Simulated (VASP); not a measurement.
# Hf16HO32 (a cell with a defect) in VASP: a series of runs

The runs below take Hf16HO32 (a cell with a defect) through single point, with PBEsol.

All numbers are computed with VASP 6.6.1; they aren't measurements. Logs are shortened: lines on timing, memory, paths and dates and some standing lists are left out, and cuts for length are marked.

**1. The cell of the first run**

The cell holds a defect, 49 atoms: a = 9.374 Å, b = 9.374 Å, c = 9.374 Å, α = 93.56°, β = 117.97°, γ = 117.97°.

**2. Single point, PBEsol (with an interstitial atom, then relaxed in part)**

Contents of INCAR:

```
ALGO     = Normal         # electronic algorithm
EDIFF    = 1E-6           # SCF threshold, eV
ENCUT    = 520            # plane-wave cutoff, eV
GGA      = PS             # functional
ISIF     = 2              # what is computed and relaxed
ISMEAR   = 0              # smearing method
LASPH    = T              # aspherical terms in the spheres
LCHARG   = F              # write CHGCAR
LREAL    = Auto         
LWAVE    = F              # write WAVECAR
NBANDS   = 206            # bands
NELECT   = 354.0        
NELM     = 100            # most SCF steps
PREC     = Accurate       # precision mode
SIGMA    = 0.01           # smearing width, eV
```

Contents of KPOINTS:

```
Automatic mesh
0
Gamma
  2 2 2
  0.5 0.5 0.5
```

Contents of POSCAR:

```
Hf16HO32
1.0
    4.8301248088      4.8301248088     -6.4194329124
   -4.8301248088      4.8301248088      6.4194329124
    4.8301248088     -4.8301248088      6.4194329124
Hf O H
16 32 1
Direct
    0.4890089014      0.4893979417      0.0056858203
    0.5079481530      0.7556057054      0.2566929594
    0.5040948658      0.0041847231      0.5046731194
    0.5053207199      0.2549432066      0.7513019735
    0.0109910986      0.0166769190      0.0003890403
   -0.0079481530      0.2487448064      0.2476575524
   -0.0040948658      0.5005782536      0.5000898573
   -0.0053207199      0.7459812536      0.7496224867
    0.4837121214      0.3693141797      0.3583230810
    0.5036412331      0.6236980265      0.6290187464
    0.4995116038      0.8703268806      0.8744217464
    0.4989127460      0.1183070406      0.1262551936
    0.0004883962      0.8749101427      0.3708152769
    0.0010872540      0.1273424476      0.6193942946
    0.0162878786      0.3746109597      0.8856020583
   -0.0036412331      0.6253775133      0.1200567934
    0.5523312880      0.5613139547      0.2551785675
    0.5059836428      0.7804114231      0.4781366848
    0.4994326113      0.0276755945      0.7245882835
    0.4926418570      0.2707387480      0.9718188570
    1.0060461593      0.0326768726      0.2225676095
    0.9854814148      0.2740706828      0.4627898292
    0.9966146254      0.5264210809      0.7232238981
    0.9946223128      0.7794695865      0.9693217700
    0.3061353872      0.1198214325      0.1721527205
    0.2989198910      0.4031811430      0.3958230000
    0.3030873110      0.6504117165      0.6498443278
    0.3022747383      0.8968633152      0.9028469580
    0.8031971827      0.6517761019      0.1483907273
    0.8112808536      0.9122101708      0.3976915857
    0.8101092631      0.1524323905      0.6584785498
    0.8101478165      0.4056782300      0.9003005428
    0.6898907369      0.3483692867      0.3423231274
    0.6898521835      0.5901527263      0.5955304135
    0.6968028173      0.8451935445      0.8485789191
    0.6887191464      0.0864107320      0.1009293172
    0.1969126890      0.8467570168      0.3473244055
    0.1977252617      0.1005722197      0.5945885769
    0.1938646128      0.3660173333      0.8136860453
    0.2010801090      0.5969031090      0.1042612520
    0.5033853746      0.2266092727      0.5298064555
    0.5053776872      0.4746994572      0.7848472737
    0.4939538407      0.7165214502      0.0266307133
    0.5145185852      0.9773084143      0.2885892680
    1.0005673887      0.7251556722      0.5282429832
    1.0073581430      0.9791770000      0.7780968910
    0.9476687120      0.2028472795      0.0089826667
    0.9940163572      0.4721530420      0.2744277803
    0.2500000000      0.3125000000      0.0625000000
```

Potentials or basis: VASP PAW PBE potentials, release 64 (Hf_pv, O, H).

Started as:

```bash
$ cat potpaw_PBE.64/Hf_pv/POTCAR potpaw_PBE.64/O/POTCAR potpaw_PBE.64/H/POTCAR > POTCAR
$ mpirun -np 1 vasp_std > vasp.out
```

OUTCAR:

```text
EDIFF = 1E-6
   ENCUT = 520
   GGA = PS
   ISIF = 2
   ISMEAR = 0
   LASPH = T
   LREAL = Auto
   NELECT = 354.0
   NELM = 100
   PREC = Accurate

 ion  position               nearest neighbor table
   1  0.489  0.489  0.006-  20 2.07  39 2.07  17 2.10  43 2.10  42 2.15  29 2.15   2 3.20   4 3.25
                             9 3.57  15 3.57  14 3.73  12 3.75  13 3.82  11 3.82  16 3.84  10 3.86
   2  0.508  0.756  0.257-  44 2.05  17 2.05  30 2.08  18 2.08  43 2.10  40 2.10   1 3.20   3 3.21
                            12 3.71  14 3.71   9 3.73  15 3.75  13 3.75  11 3.78  10 3.79  16 3.83
   3  0.504  0.004  0.505-  44 2.08  19 2.08  41 2.09  31 2.09  37 2.10  18 2.11   4 3.19   2 3.21
                            12 3.75  11 3.77  13 3.77  14 3.78   9 3.82  10 3.82  15 3.82  16 3.84
   4  0.505  0.255  0.751-  42 2.06  41 2.07  32 2.08  19 2.10  38 2.10  20 2.13   3 3.19   1 3.25
                            10 3.71  16 3.71  14 3.79  13 3.82  12 3.83  11 3.84   9 3.84  15 3.86
   5  0.011  0.017  0.000-  46 2.07  25 2.07  47 2.10  21 2.10  24 2.15  35 2.15   6 3.20   8 3.25
                            15 3.57   9 3.57  12 3.73  14 3.75  11 3.82  13 3.82  10 3.84  16 3.86
   6  0.992  0.249  0.248-  22 2.05  47 2.05  36 2.08  48 2.08  21 2.10  26 2.10   5 3.20   7 3.21
                            12 3.71  14 3.71  15 3.73   9 3.75  11 3.75  13 3.78  16 3.79  10 3.83
   7  0.996  0.501  0.500-  22 2.08  45 2.08  23 2.09  33 2.09  27 2.10  48 2.11   8 3.19   6 3.21
                            14 3.75  13 3.77  11 3.77  12 3.78  15 3.82  16 3.82   9 3.82  10 3.84
   8  0.995  0.746  0.750-  24 2.06  23 2.07  34 2.08  45 2.10  28 2.10  46 2.13   7 3.19   5 3.25
                            10 3.71  16 3.71  12 3.79  11 3.82  14 3.83  13 3.84  15 3.84   9 3.86
   9  0.484  0.369  0.358-  26 2.07  17 2.07  25 2.10  33 2.10  34 2.15  41 2.15  12 3.20  10 3.25
[... 45 lines left out ...]
  47  0.948  0.203  0.009-   6 2.05  15 2.07   5 2.10
  48  0.994  0.472  0.274-   6 2.08  16 2.10   7 2.11
  49  0.250  0.312  0.062-

  LATTYP: Found a body centered tetragonal cell.
 ALAT       =     9.6602496176
 C/A-ratio  =     1.3290407943

  Lattice vectors:

 A1 = (   4.8301248088,  -4.8301248088,  -6.4194329124)
 A2 = (  -4.8301248088,   4.8301248088,  -6.4194329124)
 A3 = (   4.8301248088,   4.8301248088,   6.4194329124)

Analysis of symmetry for initial positions (statically):
=====================================================================
 Subroutine PRICEL returns:
 Original cell was already a primitive cell.

 Routine SETGRP: Setting up the symmetry group for a
 body centered tetragonal supercell.

 Subroutine GETGRP returns: Found  4 space group operations
 (whereof  1 operations were pure point group operations)
 out of a pool of 16 trial point group operations.

The static configuration has the point symmetry C_1 .
 The point group associated with its full space group is S_4 .

Analysis of symmetry for dynamics (positions and initial velocities):
=====================================================================
 Subroutine PRICEL returns:
 Original cell was already a primitive cell.

 Routine SETGRP: Setting up the symmetry group for a
 body centered tetragonal supercell.

 Subroutine GETGRP returns: Found  4 space group operations
 (whereof  1 operations were pure point group operations)
 out of a pool of 16 trial point group operations.

The dynamic configuration has the point symmetry C_1 .
 The point group associated with its full space group is S_4 .

 Subroutine INISYM returns: Found  4 space group operations
 (whereof  1 operations are pure point group operations),
 and found     1 'primitive' translations

----------------------------------------------------------------------------------------

                                     Primitive cell

  volume of cell :     599.0642

  direct lattice vectors                    reciprocal lattice vectors
     4.830124809  4.830124809 -6.419432912     0.103516994  0.103516994  0.000000000
    -4.830124809  4.830124809  6.419432912     0.000000000  0.103516994  0.077888500
     4.830124809 -4.830124809  6.419432912     0.103516994  0.000000000  0.077888500

  length of vectors
     9.373864211  9.373864211  9.373864211     0.146395137  0.129546850  0.129546850

  position of ions in fractional coordinates (direct lattice)
[... 107 lines left out ...]
 Grid dimensions read from file:
 generate k-points for:    2    2    2

 Generating k-lattice:

  Cartesian coordinates                     Fractional coordinates (reciprocal lattice)
     0.051758497  0.051758497  0.000000000     0.500000000  0.000000000  0.000000000
     0.000000000  0.051758497  0.038944250     0.000000000  0.500000000  0.000000000
     0.051758497  0.000000000  0.038944250     0.000000000  0.000000000  0.500000000

  Length of vectors
     0.073197568  0.064773425  0.064773425

  Shift w.r.t. Gamma in fractional coordinates (k-lattice)
     0.500000000  0.500000000  0.500000000

 Subroutine IBZKPT returns following result:
 ===========================================

 Found      3 irreducible k-points:

 Following reciprocal coordinates:
            Coordinates               Weight
  0.250000  0.250000  0.250000      2.000000
 -0.250000  0.250000  0.250000      2.000000
  0.250000 -0.250000  0.250000      4.000000
   k-points           NKPTS =      3   k-points in BZ     NKDIM =      3   number of bands    NBANDS=    206
   number of dos      NEDOS =    301   number of ions     NIONS =     49
   total plane-waves  NPLWV = 343000
   dimension x,y,z NGX =    70 NGY =   70 NGZ =   70
   dimension x,y,z NGXF=   140 NGYF=  140 NGZF=  140
   ions per type =              16  32   1
   NGX,Y,Z   is equivalent  to a cutoff of  12.41, 12.41, 12.41 a.u.
   NGXF,Y,Z  is equivalent  to a cutoff of  24.83, 24.83, 24.83 a.u.
 SYSTEM =  unknown system
   PREC   = accura    normal or accurate (medium, high low for compatibility)
   ISTART =      0    job   : 0-new  1-cont  2-samecut
   ICHARG =      2    charge: 1-file 2-atom 10-const
   ISPIN  =      1    spin polarized calculation?
   LNONCOLLINEAR =      F non collinear calculations
   LSORBIT =      F    spin-orbit coupling
   LASPH  =      T    aspherical Exc in radial PAW
   ENCUT  =  520.0 eV  38.22 Ry    6.18 a.u.  17.43 17.43 17.43*2*pi/ulx,y,z
   NELM   =    100;   NELMIN=  2; NELMDL= -5     # of ELM steps
   EDIFF  = 0.1E-05   stopping-criterion for ELM
   LREAL  =      T    real-space projection
   EDIFFG = 0.1E-04   stopping-criterion for IOM
   NSW    =      0    number of steps for IOM
   IBRION =     -1    ionic relax: 0-MD 1-quasi-New 2-CG
   NFREE  =      0    steps in history (QN), initial steepest desc. (CG)
   ISIF   =      2    stress and relaxation
   ISYM   =      2    0-nonsym 1-usesym 2-fastsym
   POTIM  = 0.5000    time-step for ionic-motion
   TEBEG  =    0.0;   TEEND  =   0.0 temperature during run
   PSTRESS=    0.0 pullay stress
   NELECT =     354.0000    total number of electrons
   NUPDOWN=      -1.0000    fix difference up-down
   EMIN   =  10.00;   EMAX   =-10.00  energy-range for DOS
   EFERMI =   0.00;   METHOD = LEGACY
   ISMEAR =     0;   SIGMA  =   0.01  broadening in eV -4-tet -1-fermi 0-gaus
   EFERMI_NEDOS =   21; number of points for ismear=-14 and -15
   IALGO  =     38    algorithm
   IMIX   =      4    mixing-type and parameters
     AMIX     =   0.40;   BMIX     =  1.00
     AMIX_MAG =   1.60;   BMIX_MAG =  1.00
  volume/ion in A,a.u.               =      12.23        82.50
  Fermi-wavevector in a.u.,A,eV,Ry     =   1.373783  2.596073 25.677999  1.887280
  Thomas-Fermi vector in A             =   2.499269
   LORBIT       =      0    0 simple, 1 ext, 2 COOP (PROOUT), +10 PAW based schemes
   GGA     = PS    functional components
   LHFCALC =     F    Hartree Fock is set to
   AEXX    =    0.0000 exact exchange contribution
   IVDW    =     0    specifies the selected vdW correction
   LEPSILON=     F    determine dielectric tensor
   LRPA    =     F    only Hartree local field effects (RPA)
 non-spin polarized calculation
 Gauss-broadening in eV      SIGMA  =   0.01
  energy-cutoff  :      520.00
  volume of cell :      599.06
 maximum number of plane-waves:     16140
 NGX is ok and might be reduce to    70
   NGX = 35   NGY = 35   NGZ = 35

 number of electron     354.0000005 magnetization

 Free energy of the ion-electron system (eV)
  ---------------------------------------------------
  ext. energy  EPLUGINS =         0.00000000
  ---------------------------------------------------
  free energy    TOTEN  =      -502.77506369 eV

  energy without entropy =     -502.77506369  energy(sigma->0) =     -502.77506369

 E-fermi :   3.5591     XC(G=0): -11.2786

 val. band max:        3.4863034050   @ k =   0.2500   0.2500   0.2500
 cond. band min:       6.1361581679   @ k =   0.2500  -0.2500   0.2500
 fundamental gap:      2.6498547629
 Fermi energy:         3.5591105416

 k-point     1 :       0.2500    0.2500    0.2500
  band No.  band energies     occupation
      1     -27.3641      2.00000
      2     -27.3625      2.00000
      3     -27.3604      2.00000
      4     -27.3576      2.00000
      5     -27.3340      2.00000
      6     -27.3339      2.00000
[... 565 lines left out ...]
    188       7.1044      0.00000
    189       7.1335      0.00000
 [bands above 189 left out]

------------------------ aborting loop because EDIFF is reached ----------------------------------------

  FORCE on cell =-STRESS in cart. coord.  units (eV):
  Direction    XX          YY          ZZ          XY          YZ          ZX
  --------------------------------------------------------------------------------------
  -------------------------------------------------------------------------------------
  Total       -5.8284836     -5.8284836     -3.6960387      0.0000003      0.0000000      0.0000000
  in kB      -15.5880863    -15.5880863     -9.8849329      0.0000007      0.0000000      0.0000000
  external PRESSURE =     -13.6870352 kB  Pullay stress =       0.0000000 kB

 VOLUME and BASIS-vectors are now :
 -----------------------------------------------------------------------------
  energy-cutoff  :      520.00
  volume of cell :      599.06
      direct lattice vectors                 reciprocal lattice vectors
     4.830124809  4.830124809 -6.419432912     0.103516994  0.103516994  0.000000000
    -4.830124809  4.830124809  6.419432912     0.000000000  0.103516994  0.077888500
     4.830124809 -4.830124809  6.419432912     0.103516994  0.000000000  0.077888500

 POSITION                                       TOTAL-FORCE (eV/Angst)
 -----------------------------------------------------------------------------------
      0.02558      4.69836      0.03900        -0.021697      0.064628     -0.004881
      0.04364      4.86326      3.23764         0.024110      0.025164     -0.002829
      4.85226      0.01742      0.03058         0.006150      0.014730     -0.015432
      4.83824      0.04329      3.21565        -0.011633     -0.002258     -0.003284
     -0.02558      0.13176      0.03900         0.021697     -0.064628     -0.004881
      4.78648      4.79699     -3.18179        -0.024110     -0.025164     -0.002829
[... 41 lines left out ...]
      3.84619      5.75626     -1.58840         0.031482     -0.030062      0.002554
     -0.00000      2.41506      0.80243         0.000000     -0.000000     -0.000000
 -----------------------------------------------------------------------------------
    total drift:                               -0.000001      0.000002     -0.000019

  FREE ENERGIE OF THE ION-ELECTRON SYSTEM (eV)
  ---------------------------------------------------
  free  energy   TOTEN  =      -502.7750636935 eV

  energy  without entropy=     -502.7750636935  energy(sigma->0) =     -502.77506369
```

Run time: 14 min. Hardware: 1 thread of Intel Xeon Platinum 8488C (Sapphire Rapids), shared host; peak memory 0.84 GiB.

Results:

* Free energy: -502.7751 eV
* Largest force: 0.106 eV/Å

Forces in eV/Å, atoms in the order of the input:
```
Hf  -0.022  0.065 -0.005
Hf   0.024  0.025 -0.003
Hf   0.006  0.015 -0.015
Hf  -0.012 -0.002 -0.003
Hf   0.022 -0.065 -0.005
Hf  -0.024 -0.025 -0.003
Hf  -0.006 -0.015 -0.015
Hf   0.012  0.002 -0.003
Hf   0.065  0.022  0.005
Hf  -0.002  0.012  0.003
Hf   0.015 -0.006  0.015
Hf   0.025 -0.024  0.003
Hf  -0.015  0.006  0.015
Hf  -0.025  0.024  0.003
Hf  -0.065 -0.022  0.005
Hf   0.002 -0.012  0.003
O   -0.102 -0.030  0.001
O   -0.031  0.030  0.003
O   -0.033  0.039 -0.008
O   -0.026  0.031  0.007
O   -0.036  0.028  0.005
O   -0.017  0.048  0.003
O   -0.040  0.057 -0.002
O   -0.019  0.034 -0.029
O   -0.030  0.102 -0.001
O    0.031  0.026 -0.007
O    0.039  0.033  0.008
O    0.030  0.031 -0.003
O    0.057  0.040  0.002
O    0.048  0.017 -0.003
O    0.028  0.036 -0.005
O    0.034  0.019  0.029
O   -0.028 -0.036 -0.005
O   -0.034 -0.019  0.029
O   -0.057 -0.040  0.002
O   -0.048 -0.017 -0.003
O   -0.039 -0.033  0.008
O   -0.030 -0.031 -0.003
O    0.030 -0.102 -0.001
O   -0.031 -0.026 -0.007
O    0.040 -0.057 -0.002
O    0.019 -0.034 -0.029
O    0.036 -0.028  0.005
O    0.017 -0.048  0.003
O    0.033 -0.039 -0.008
O    0.026 -0.031  0.007
O    0.102  0.030  0.001
O    0.031 -0.030  0.003
H    0.000  0.000  0.000
```

Levels at points of the mesh, in eV from the Fermi level:
```csv
k point,band 173,band 174,band 175,band 176,band 177,band 178,band 179,band 180,band 181,band 182
"(0.25, 0.25, 0.25)",-1.88,-1.83,-1.82,-1.72,-0.07,2.62,2.73,2.85,3.12,3.12
```

Caveat: the cell carries a net charge on a neutralising background, which shifts energy and pressure; the cell differs from its parent crystal (with an interstitial atom, then relaxed in part); the cell is charged against a uniform background, so pressure and absolute levels hang on convention; the PAW data sets were made with another functional, which shifts forces and pressure a little; spin-orbit coupling is left out, which moves the levels of the heavy elements.

(Part 1 of 2 ends here.)
